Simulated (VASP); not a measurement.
The system is MnHg.

```
Mn Hg
1.0
     3.31500    3.31500    0.00000
     3.31500    0.00000    3.31500
     3.31500    0.00000   -3.31500
Mn Hg
2 2
Cartesian
  4.9725 1.6575 -1.6575
  4.9725 1.6575 1.6575
  0.0000 0.0000 0.0000
  3.3150 0.0000 0.0000
```

Base run:

```yaml
Program: VASP 6.6.1
Functional: PBE
Potentials_or_basis: VASP PAW PBE potentials, release 64 (Mn_pv, Hg)
Cutoff: 520 eV
k_mesh: 9 × 9 × 9
Occupations: fermi-dirac, width 0.1 eV
Spin: no spin polarisation
```

Its results: pressure -13.8 GPa.

Task: The run is repeated on the same cell with these changes: spin from no spin polarisation to collinear spin, ferromagnetic start; further incar settings from ALGO = Normal; EDIFF = 1e-06; NBANDS = 33 to ALGO = Normal; EDIFF = 1e-06; NBANDS = 37. What comes out?

Result: Pressure 0.7 GPa; net moment 7.75 μB per cell; site moments Mn +3.80; Hg -0.06 μB.

Caveats: the cell stands under tension (at least some runs).

Run times: of two timed runs behind this (PBE single point; inputs of 4 atoms), the shorter took 30 s of wall time and the longer 68 s, on one MPI rank of Intel Xeon 6975P-C (Granite Rapids). Launch command: `mpirun -np 1 vasp_std > vasp.out`. The hosts were shared with other jobs.
